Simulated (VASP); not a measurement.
Set up this calculation in VASP 6.6.1, as the native input.

```yaml
Task: single point
Functional: PBE
Potentials_or_basis: VASP PAW PBE potentials, release 64 (Cd, Se)
Cutoff: 500 eV
k_mesh: 3 × 3 × 3
Occupations: gaussian, width 0.2 eV
Spin: no spin polarisation
Dipole_correction: no
Further_INCAR_settings: ALGO = Normal; EDIFF = 1e-06; NBANDS = 35
```

The structure of Cd4Se lies in POSCAR:

```
Cd4Se
1.0
    5.1579182012      0.0000000000      0.0000000000
    0.0000000000      5.1579182012      0.0000000000
    0.0000000000      0.0000000000      5.1579182012
Cd Se
4 1
Direct
    0.2974674571      0.7025325429      0.7025325429
    0.7025325429      0.2974674571      0.7025325429
    0.7025325429      0.7025325429      0.2974674571
    0.2974674571      0.2974674571      0.2974674571
    0.0000000000      0.0000000000      0.0000000000
```

The cell was generated, and may not be a known phase.

The input as run:

INCAR

```
PREC = Accurate
ENCUT = 500
EDIFF = 1E-6
ISMEAR = 0
SIGMA = 0.2
LREAL = F
LASPH = T
NELM = 120
ALGO = Normal
ISIF = 2
LWAVE = F
LCHARG = F
GGA = PE
NBANDS = 35
GGA_COMPAT = F
```

KPOINTS

```
regular mesh
0
Gamma
  3 3 3
```

Potentials or basis: VASP PAW PBE potentials, release 64 (Cd, Se).

Run with:

```console
$ cat potpaw_PBE.64/Cd/POTCAR potpaw_PBE.64/Se/POTCAR > POTCAR
$ mpirun -np 1 vasp_std > vasp.out
```

It gave:

```json
{
 "Pressure": "0.3 GPa",
 "Largest force": "0.014 eV/Å",
 "Band gap on the k mesh": "zero (bands 27 and 28 overlap by 0.83 eV)"
}
```

Caveat: the k points lie up to 0.41 Å⁻¹ apart, too coarse for converged energies and pressures of a metal.

Run time: 22 s on 1 thread of Intel Xeon 8481C (shared host), peak memory 0.23 GiB.
